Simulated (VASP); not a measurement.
Wanted: the native input for a VASP 6.6.1 run.

```yaml
Task: single point
Functional: LDA
Potentials_or_basis: VASP PAW LDA potentials, release 64 (Hf_pv, O)
Cutoff: 600 eV
k_mesh: 4 × 4 × 4
Occupations: gaussian, width 0.01 eV
Spin: no spin polarisation
Dipole_correction: no
Further_INCAR_settings: ALGO = Normal; EDIFF = 1e-06; NBANDS = 56
```

The structure of HfO2 lies in POSCAR:

```
HfO2
1.0
    5.1180000000      0.0000000000      0.0000000000
    0.0000000000      5.1857000000      0.0000000000
   -0.8586630598      0.0000000000      5.2138671406
Hf O
4 8
Direct
    0.2755000000      0.0397000000      0.2080000000
    0.7245000000      0.5397000000      0.2920000000
    0.7245000000      0.9603000000      0.7920000000
    0.2755000000      0.4603000000      0.7080000000
    0.4487000000      0.7581000000      0.4801000000
    0.5513000000      0.2581000000      0.0199000000
    0.5513000000      0.2419000000      0.5199000000
    0.4487000000      0.7419000000      0.9801000000
    0.0742000000      0.3316000000      0.3467000000
    0.9258000000      0.8316000000      0.1533000000
    0.9258000000      0.6684000000      0.6533000000
    0.0742000000      0.1684000000      0.8467000000
```

One way to write it, as run:

INCAR

```
SYSTEM = HfO2
PREC = Accurate
ENCUT = 600
EDIFF = 1E-6
ISMEAR = 0
SIGMA = 0.01
LREAL = .False.
LASPH = .True.
NELM = 120
ALGO = Normal
ISIF = 2
LWAVE = .False.
LCHARG = .False.
GGA = CA
NBANDS = 56
GGA_COMPAT = .False.
```

KPOINTS

```
regular mesh
0
Gamma
  4 4 4
  0 0 0
```

Potentials or basis: VASP PAW LDA potentials, release 64 (Hf_pv, O).

Command:

```console
$ cat potpaw_LDA.64/Hf_pv/POTCAR potpaw_LDA.64/O/POTCAR > POTCAR
$ mpirun -np 1 vasp_std > vasp.out
```

Results of the run:

```json
{"Pressure": "-10.5 GPa", "Largest force": "0.415 eV/Å", "Band gap on the k mesh": "3.93 eV (least direct gap 4.02 eV)"}
```

Caveat: the cell stands under tension; spin-orbit coupling is left out, which moves the levels of the heavy elements.

Wall time 5.5 min on 1 thread of Oxide Virtual Turin-like Processor (shared host), peak memory 0.31 GiB.
